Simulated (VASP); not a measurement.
Input of a VASP 6.6.1 run:

File INCAR:

```
SYSTEM = Hg2AuCl
PREC = Accurate
ENCUT = 550
EDIFF = 1E-6
ISMEAR = -1
SIGMA = 0.1
LREAL = .False.
LASPH = .True.
NELM = 120
ALGO = Normal
ISIF = 2
LWAVE = .False.
LCHARG = .False.
GGA = PE
NBANDS = 76
GGA_COMPAT = .False.
```

The input KPOINTS:

```
Automatic mesh
0
Gamma
  5 5 2
  0 0 0
```

POSCAR

```
Hg2AuCl
1.0
    3.8593690000      0.0000000000      0.0000000000
    1.9296850000     -5.6964100000      0.0000000000
    0.0000000000      0.0000000000     -8.4224500000
Hg Au Cl
4 2 2
Direct
    0.6107700000      0.7784600000      0.9483900000
    0.3892300000      0.2215400000      0.4483900000
    0.3892300000      0.2215400000      0.0516100000
    0.6107700000      0.7784600000      0.5516100000
    0.0865900000      0.8268200000      0.7500000000
    0.9134100000      0.1731800000      0.2500000000
    0.8391000000      0.3218000000      0.7500000000
    0.1609000000      0.6782000000      0.2500000000
```

Potentials or basis: VASP PAW PBE potentials, release 64 (Hg_sv_GW, Au_sv_GW, Cl).

Launch:

```bash
$ cat potpaw_PBE.64/Hg_sv_GW/POTCAR potpaw_PBE.64/Au_sv_GW/POTCAR potpaw_PBE.64/Cl/POTCAR > POTCAR
$ mpirun -np 1 vasp_std > vasp.out
```

Question: Estimate the pressure.

Answer: 13.0 GPa.

Question: Estimate the largest force.

Answer: 2.126 eV/Å.

Forces on the atoms (eV/Å):
```
Hg   0.000  1.325 -1.662
Hg   0.000 -1.325 -1.662
Hg   0.000 -1.325  1.662
Hg   0.000  1.325  1.662
Au   0.000 -0.425  0.000
Au   0.000  0.425  0.000
Cl   0.000  0.156  0.000
Cl   0.000 -0.156  0.000
```

Caveat: the stress differs along the axes, from 10 to 16 GPa; forces of over 1 eV/Å act on the atoms, so gaps and moduli don't describe the material at rest.

The PBE single point behind this (8 atoms in its input) took 10 min of wall time on one MPI rank of Intel Xeon Platinum 8259CL (Skylake/Cascade Lake). The host was shared with other jobs.
